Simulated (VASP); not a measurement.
# SrTiO3 (Pm-3m) in VASP: notebook

Runs on SrTiO3. Level: PBE. Tasks: single point, relaxation of cell and atoms.

Program: VASP 6.6.1. These are calculated values, not measurements. Logs are shortened: lines on timing, memory, paths and dates and some standing lists are left out, and cuts for length are marked.

## 1. The cell of the first run

Symmetry: Pm-3m, No. 221, cubic system. Conventional cell: a = 3.936 Å, b = 3.936 Å, c = 3.936 Å, α = 90.00°, β = 90.00°, γ = 90.00°. Sr (site symmetry m-3m) has 12 O at 2.78 Å and 8 Ti at 3.41 Å within 3.7 Å. Within 2.6 Å of Ti (site symmetry m-3m) lie 6 O at 1.97 Å. Within 2.6 Å of O (site symmetry 4/mmm) lie 2 Ti at 1.97 Å.

The cell was generated, and may not be a known phase.

## 2. Single point, PBE

File INCAR:

```
SYSTEM = SrTiO3
PREC     = Accurate       ! precision mode
ENCUT    = 520            ! plane-wave cutoff, eV
EDIFF    = 1E-7           ! SCF threshold, eV
ISMEAR   = 0              ! smearing method
SIGMA    = 0.02           ! smearing width, eV
LREAL    = .False.        ! projectors in reciprocal space
LASPH    = .True.         ! aspherical terms in the spheres
NELM     = 80             ! most SCF steps
ALGO     = Normal         ! electronic algorithm
ISIF     = 2              ! what is computed and relaxed
LWAVE    = .False.        ! write WAVECAR
LCHARG   = .False.        ! write CHGCAR
GGA      = PE             ! functional
NBANDS   = 28             ! bands
```

File KPOINTS:

```
regular mesh
0
Gamma
  8 8 8
  0 0 0
```

File POSCAR:

```
SrTiO3
1.0
    3.9363086280      0.0000000000      0.0000000000
    0.0000000000      3.9363086280      0.0000000000
    0.0000000000      0.0000000000      3.9363086280
Sr Ti O
1 1 3
Direct
    0.5000000000      0.5000000000      0.5000000000
    0.0000000000      0.0000000000      0.0000000000
    0.0000000000      0.0000000000      0.5000000000
    0.0000000000      0.5000000000      0.0000000000
    0.5000000000      0.0000000000      0.0000000000
```

Potentials or basis: VASP PAW PBE potentials, release 64 (Sr_sv, Ti_sv, O).

Run with:

```
$ cat potpaw_PBE.64/Sr_sv/POTCAR potpaw_PBE.64/Ti_sv/POTCAR potpaw_PBE.64/O/POTCAR > POTCAR
$ mpirun -np 1 vasp_std > vasp.out
```

OUTCAR:

```text
SYSTEM = SrTiO3
   PREC = Accurate
   ENCUT = 520
   EDIFF = 1E-7
   ISMEAR = 0
   LREAL = .False.
   LASPH = .True.
   NELM = 80
   ISIF = 2
   GGA = PE

 ion  position               nearest neighbor table
   1  0.500  0.500  0.500-   3 2.78   4 2.78   5 2.78   4 2.78   5 2.78   3 2.78   5 2.78   5 2.78
                             3 2.78   4 2.78   4 2.78   3 2.78   2 3.41   2 3.41   2 3.41   2 3.41
   2  0.000  0.000  0.000-   3 1.97   4 1.97   5 1.97   3 1.97   4 1.97   5 1.97   1 3.41   1 3.41
                             1 3.41   1 3.41   1 3.41   1 3.41   1 3.41   1 3.41
   3  0.000  0.000  0.500-   2 1.97   2 1.97   1 2.78   1 2.78   1 2.78   1 2.78
   4  0.000  0.500  0.000-   2 1.97   2 1.97   1 2.78   1 2.78   1 2.78   1 2.78
   5  0.500  0.000  0.000-   2 1.97   2 1.97   1 2.78   1 2.78   1 2.78   1 2.78

  LATTYP: Found a simple cubic cell.
 ALAT       =     3.9363086280

  Lattice vectors:

 A1 = (   3.9363086280,   0.0000000000,   0.0000000000)
 A2 = (   0.0000000000,   3.9363086280,   0.0000000000)
 A3 = (   0.0000000000,   0.0000000000,   3.9363086280)

Analysis of symmetry for initial positions (statically):
=====================================================================
 Subroutine PRICEL returns:
 Original cell was already a primitive cell.

 Routine SETGRP: Setting up the symmetry group for a
 simple cubic supercell.

 Subroutine GETGRP returns: Found 48 space group operations
 (whereof 48 operations were pure point group operations)
 out of a pool of 48 trial point group operations.

The static configuration has the point symmetry O_h .

Analysis of symmetry for dynamics (positions and initial velocities):
=====================================================================
 Subroutine PRICEL returns:
 Original cell was already a primitive cell.

 Routine SETGRP: Setting up the symmetry group for a
 simple cubic supercell.

 Subroutine GETGRP returns: Found 48 space group operations
 (whereof 48 operations were pure point group operations)
 out of a pool of 48 trial point group operations.

The dynamic configuration has the point symmetry O_h .

 Subroutine INISYM returns: Found 48 space group operations
 (whereof 48 operations are pure point group operations),
 and found     1 'primitive' translations

----------------------------------------------------------------------------------------

                                     Primitive cell

  volume of cell :      60.9912

  direct lattice vectors                    reciprocal lattice vectors
     3.936308628  0.000000000  0.000000000     0.254045121  0.000000000  0.000000000
     0.000000000  3.936308628  0.000000000     0.000000000  0.254045121  0.000000000
     0.000000000  0.000000000  3.936308628     0.000000000  0.000000000  0.254045121

  length of vectors
     3.936308628  3.936308628  3.936308628     0.254045121  0.254045121  0.254045121

  position of ions in fractional coordinates (direct lattice)
     0.500000000  0.500000000  0.500000000
     0.000000000  0.000000000  0.000000000
     0.000000000  0.000000000  0.500000000
     0.000000000  0.500000000  0.000000000
     0.500000000  0.000000000  0.000000000

  ion indices of the primitive-cell ions
   primitive index   ion index
                 1           1
                 2           2
                 3           3
                 4           4
                 5           5

----------------------------------------------------------------------------------------

 KPOINTS: regular mesh

Automatic generation of k-mesh.
 Grid dimensions read from file:
 generate k-points for:    8    8    8

 Generating k-lattice:

  Cartesian coordinates                     Fractional coordinates (reciprocal lattice)
     0.031755640  0.000000000  0.000000000     0.125000000  0.000000000  0.000000000
     0.000000000  0.031755640  0.000000000     0.000000000  0.125000000  0.000000000
     0.000000000  0.000000000  0.031755640     0.000000000  0.000000000  0.125000000

  Length of vectors
     0.031755640  0.031755640  0.031755640

  Shift w.r.t. Gamma in fractional coordinates (k-lattice)
     0.000000000  0.000000000  0.000000000

 Subroutine IBZKPT returns following result:
 ===========================================

 Found     35 irreducible k-points:

 Following reciprocal coordinates:
            Coordinates               Weight
  0.000000  0.000000  0.000000      1.000000
  0.125000  0.000000  0.000000      6.000000
  0.250000  0.000000  0.000000      6.000000
  0.375000  0.000000  0.000000      6.000000
  0.500000  0.000000  0.000000      3.000000
  0.125000  0.125000  0.000000     12.000000
[... 16 lines left out ...]
  0.375000  0.375000  0.125000     24.000000
  0.500000  0.375000  0.125000     24.000000
 [... further k-points ...]
   k-points           NKPTS =     35   k-points in BZ     NKDIM =     35   number of bands    NBANDS=     28
   number of dos      NEDOS =    301   number of ions     NIONS =      5
   total plane-waves  NPLWV =  27000
   dimension x,y,z NGX =    30 NGY =   30 NGZ =   30
   dimension x,y,z NGXF=    60 NGYF=   60 NGZF=   60
   ions per type =               1   1   3
   NGX,Y,Z   is equivalent  to a cutoff of  12.67, 12.67, 12.67 a.u.
   NGXF,Y,Z  is equivalent  to a cutoff of  25.34, 25.34, 25.34 a.u.
 SYSTEM =  SrTiO3
   PREC   = accura    normal or accurate (medium, high low for compatibility)
   ISTART =      0    job   : 0-new  1-cont  2-samecut
   ICHARG =      2    charge: 1-file 2-atom 10-const
   ISPIN  =      1    spin polarized calculation?
   LNONCOLLINEAR =      F non collinear calculations
   LSORBIT =      F    spin-orbit coupling
   LASPH  =      T    aspherical Exc in radial PAW
   ENCUT  =  520.0 eV  38.22 Ry    6.18 a.u.   7.32  7.32  7.32*2*pi/ulx,y,z
   NELM   =     80;   NELMIN=  2; NELMDL= -5     # of ELM steps
   EDIFF  = 0.1E-06   stopping-criterion for ELM
   LREAL  =      F    real-space projection
   EDIFFG = 0.1E-05   stopping-criterion for IOM
   NSW    =      0    number of steps for IOM
   IBRION =     -1    ionic relax: 0-MD 1-quasi-New 2-CG
   NFREE  =      0    steps in history (QN), initial steepest desc. (CG)
   ISIF   =      2    stress and relaxation
   ISYM   =      2    0-nonsym 1-usesym 2-fastsym
   POTIM  = 0.5000    time-step for ionic-motion
   TEBEG  =    0.0;   TEEND  =   0.0 temperature during run
   PSTRESS=    0.0 pullay stress
   NELECT =      40.0000    total number of electrons
   NUPDOWN=      -1.0000    fix difference up-down
   EMIN   =  10.00;   EMAX   =-10.00  energy-range for DOS
   EFERMI =   0.00;   METHOD = LEGACY
   ISMEAR =     0;   SIGMA  =   0.02  broadening in eV -4-tet -1-fermi 0-gaus
   EFERMI_NEDOS =   21; number of points for ismear=-14 and -15
   IALGO  =     38    algorithm
   IMIX   =      4    mixing-type and parameters
     AMIX     =   0.40;   BMIX     =  1.00
     AMIX_MAG =   1.60;   BMIX_MAG =  1.00
  volume/ion in A,a.u.               =      12.20        82.32
  Fermi-wavevector in a.u.,A,eV,Ry     =   1.422347  2.687847 27.525568  2.023072
  Thomas-Fermi vector in A             =   2.543061
   LORBIT       =      0    0 simple, 1 ext, 2 COOP (PROOUT), +10 PAW based schemes
   GGA     = PE    functional components
   LHFCALC =     F    Hartree Fock is set to
   AEXX    =    0.0000 exact exchange contribution
   IVDW    =     0    specifies the selected vdW correction
   LEPSILON=     F    determine dielectric tensor
   LRPA    =     F    only Hartree local field effects (RPA)
 non-spin polarized calculation
 Gauss-broadening in eV      SIGMA  =   0.02
  energy-cutoff  :      520.00
  volume of cell :       60.99
 maximum number of plane-waves:      1671
 NGX is ok and might be reduce to    30
   NGX = 15   NGY = 15   NGZ = 15

 number of electron      39.9999990 magnetization

 Free energy of the ion-electron system (eV)
  ---------------------------------------------------
  ext. energy  EPLUGINS =         0.00000000
  ---------------------------------------------------
  free energy    TOTEN  =       -40.10324683 eV

  energy without entropy =      -40.10324683  energy(sigma->0) =      -40.10324683

 E-fermi :   4.1519     XC(G=0): -11.1448

 val. band max:        3.9709583362   @ k =   0.5000   0.5000   0.5000
 cond. band min:       5.7824020955   @ k =   0.0000   0.0000   0.0000
 fundamental gap:      1.8114437593
 Fermi energy:         4.1519421736

 k-point     1 :       0.0000    0.0000    0.0000
  band No.  band energies     occupation
      1     -52.5914      2.00000
      2     -28.8935      2.00000
      3     -28.8225      2.00000
      4     -28.8225      2.00000
      5     -28.8225      2.00000
      6     -13.3703      2.00000
[... 20 lines left out ...]
     27       9.3480      0.00000
     28       9.9727      0.00000

 k-point     2 :       0.1250    0.0000    0.0000
  band No.  band energies     occupation
      1     -52.5912      2.00000
      2     -28.9101      2.00000
      3     -28.8222      2.00000
      4     -28.8222      2.00000
      5     -28.8121      2.00000
      6     -13.3760      2.00000
[... 20 lines left out ...]
     27       9.6157      0.00000
     28      10.3410      0.00000

 k-point     3 :       0.2500    0.0000    0.0000
  band No.  band energies     occupation
      1     -52.5908      2.00000
      2     -28.9424      2.00000
      3     -28.8213      2.00000
      4     -28.8213      2.00000
      5     -28.7948      2.00000
      6     -13.4356      2.00000
[... 20 lines left out ...]
     27      10.2577      0.00000
     28      11.3510      0.00000

 k-point     4 :       0.3750    0.0000    0.0000
  band No.  band energies     occupation
      1     -52.5903      2.00000
      2     -28.9703      2.00000
      3     -28.8203      2.00000
      4     -28.8203      2.00000
      5     -28.7816      2.00000
      6     -13.5338      2.00000
[... 20 lines left out ...]
     27      10.9540      0.00000
     28      11.9602      0.00000

 k-point     5 :       0.5000    0.0000    0.0000
  band No.  band energies     occupation
      1     -52.5901      2.00000
      2     -28.9813      2.00000
      3     -28.8200      2.00000
      4     -28.8200      2.00000
      5     -28.7768      2.00000
      6     -13.5794      2.00000
[... 20 lines left out ...]
     27      11.2739      0.00000
     28      11.9114      0.00000

 k-point     6 :       0.1250    0.1250    0.0000
  band No.  band energies     occupation
      1     -52.5910      2.00000
      2     -28.9179      2.00000
      3     -28.8316      2.00000
      4     -28.8218      2.00000
      5     -28.8009      2.00000
      6     -13.3651      2.00000
[... 463 lines left out ...]
      5     -28.7986      2.00000
      6     -13.1902      2.00000
[... 20 lines left out ...]
     27      11.7779      0.00000
     28      12.1102      0.00000

 k-point    22 :       0.5000    0.2500    0.1250
  band No.  band energies     occupation
      1     -52.5892      2.00000
      2     -28.9408      2.00000
      3     -28.8517      2.00000
      4     -28.8281      2.00000
      5     -28.8054      2.00000
      6     -13.1911      2.00000
[... 20 lines left out ...]
     27      11.9904      0.00000
     28      12.2500      0.00000

 k-point    23 :       0.3750    0.3750    0.1250
  band No.  band energies     occupation
      1     -52.5889      2.00000
      2     -28.9146      2.00000
      3     -28.8745      2.00000
      4     -28.8292      2.00000
      5     -28.8167      2.00000
      6     -12.9777      2.00000
[... 20 lines left out ...]
     27      12.0386      0.00000
     28      12.4846      0.00000

 k-point    24 :       0.5000    0.3750    0.1250
  band No.  band energies     occupation
      1     -52.5887      2.00000
      2     -28.9086      2.00000
      3     -28.8742      2.00000
      4     -28.8310      2.00000
      5     -28.8272      2.00000
      6     -12.8916      2.00000
[... 20 lines left out ...]
     27      12.0940      0.00000
     28      12.5852      0.00000

 [... further k-points ...]

------------------------ aborting loop because EDIFF is reached ----------------------------------------

  FORCE on cell =-STRESS in cart. coord.  units (eV):
  Direction    XX          YY          ZZ          XY          YZ          ZX
  --------------------------------------------------------------------------------------
  -------------------------------------------------------------------------------------
  Total        0.2430425      0.2430425      0.2430425      0.0000000     -0.0000000      0.0000000
  in kB        6.3844776      6.3844776      6.3844776      0.0000000     -0.0000000      0.0000000
  external PRESSURE =       6.3844776 kB  Pullay stress =       0.0000000 kB

 VOLUME and BASIS-vectors are now :
 -----------------------------------------------------------------------------
  energy-cutoff  :      520.00
  volume of cell :       60.99
      direct lattice vectors                 reciprocal lattice vectors
     3.936308628  0.000000000  0.000000000     0.254045121  0.000000000  0.000000000
     0.000000000  3.936308628  0.000000000     0.000000000  0.254045121  0.000000000
     0.000000000  0.000000000  3.936308628     0.000000000  0.000000000  0.254045121

 POSITION                                       TOTAL-FORCE (eV/Angst)
 -----------------------------------------------------------------------------------
      1.96815      1.96815      1.96815         0.000000      0.000000      0.000000
      0.00000      0.00000      0.00000         0.000000      0.000000      0.000000
      0.00000      0.00000      1.96815         0.000000      0.000000      0.000000
      0.00000      1.96815      0.00000         0.000000      0.000000      0.000000
      1.96815      0.00000      0.00000         0.000000      0.000000      0.000000
 -----------------------------------------------------------------------------------
    total drift:                                0.000000     -0.000000      0.000000

  FREE ENERGIE OF THE ION-ELECTRON SYSTEM (eV)
  ---------------------------------------------------
  free  energy   TOTEN  =       -40.1032468256 eV

  energy  without entropy=      -40.1032468256  energy(sigma->0) =      -40.10324683
```

It took 30 s on 1 thread of Intel Xeon 6975P-C (Granite Rapids), shared host; peak memory 0.2 GiB.

What came out:

- Free energy: -40.1032 eV
- Pressure: 0.6 GPa
- Band gap on the k mesh: 1.81 eV (least direct gap 2.18 eV)

Levels at points of the mesh, in eV from the valence-band top:
| k point | band 16 | band 17 | band 18 | band 19 | band 20 | band 21 | band 22 | band 23 | band 24 | band 25 |
| --- | --- | --- | --- | --- | --- | --- | --- | --- | --- | --- |
| (0.00, 0.00, 0.00) | -1.13 | -1.13 | -0.37 | -0.37 | -0.37 | 1.81 | 1.81 | 1.81 | 4.14 | 4.14 |
| (0.50, 0.00, 0.00) | -2.29 | -2.29 | -1.91 | -0.73 | -0.73 | 1.97 | 3.66 | 3.66 | 4.15 | 6.28 |
| (0.50, 0.50, 0.00) | -2.77 | -1.74 | -1.54 | -1.54 | -0.09 | 3.66 | 3.66 | 4.11 | 5.08 | 7.77 |
| (0.50, 0.50, 0.50) | -3.67 | -3.67 | 0.00 | 0.00 | 0.00 | 4.31 | 4.31 | 4.31 | 6.85 | 6.85 |

A k mesh can miss the band edges.

[end of part 1 of 2]
